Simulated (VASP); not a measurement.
Wanted: the native input for a VASP 6.6.1 run.

```
Task                   : single point
Functional             : PBE
Potentials or basis    : VASP PAW PBE potentials, release 64 (Li_sv, B)
Cutoff                 : 750 eV
k mesh                 : 6 × 6 × 3
Occupations            : gaussian, width 0.2 eV
Spin                   : no spin polarisation
Dipole correction      : no
Further INCAR settings : ALGO = Normal; EDIFF = 1e-06; NBANDS = 16
```

The structure of Li2B3 lies in POSCAR:

```
Li2B3
1.0
    3.4564200560      0.0000000031      0.0000000000
   -1.7282100307      2.9933475731      0.0000000000
    0.0000000000      0.0000000000      6.3093248731
Li B
2 3
Direct
    0.0000000000      0.0000000000      0.2725757281
    0.0000000000      0.0000000000      0.7274242719
    0.5000000000      0.0000000000      0.5000000000
    0.0000000000      0.5000000000      0.5000000000
    0.5000000000      0.5000000000      0.5000000000
```

The cell was generated, and may not be a known phase.

The input as run:

INCAR

```
PREC = Accurate
ENCUT = 750
EDIFF = 1E-6
ISMEAR = 0
SIGMA = 0.2
LREAL = False
LASPH = True
NELM = 120
ALGO = Normal
ISIF = 2
LWAVE = False
LCHARG = True
GGA = PE
LELF = True
LVHAR = True
NBANDS = 16
GGA_COMPAT = False
```

KPOINTS

```
Automatic mesh
0
Gamma
  6 6 3
```

Potentials or basis: VASP PAW PBE potentials, release 64 (Li_sv, B).

Command:

```console
$ cat potpaw_PBE.64/Li_sv/POTCAR potpaw_PBE.64/B/POTCAR > POTCAR
$ mpirun -np 1 vasp_std > vasp.out
```

It gave:

* Pressure: 0.5 GPa
* Largest force: 0.033 eV/Å
* Band gap on the k mesh: zero (an odd number of electrons rules out a gap without spin polarisation)

Caveat: an odd number of electrons without spin polarisation forces a metal; a magnetic or distorted state may lie lower.

It took 28 s on 1 thread of AMD EPYC 7R13, with other jobs on the host, peak memory 0.23 GiB.
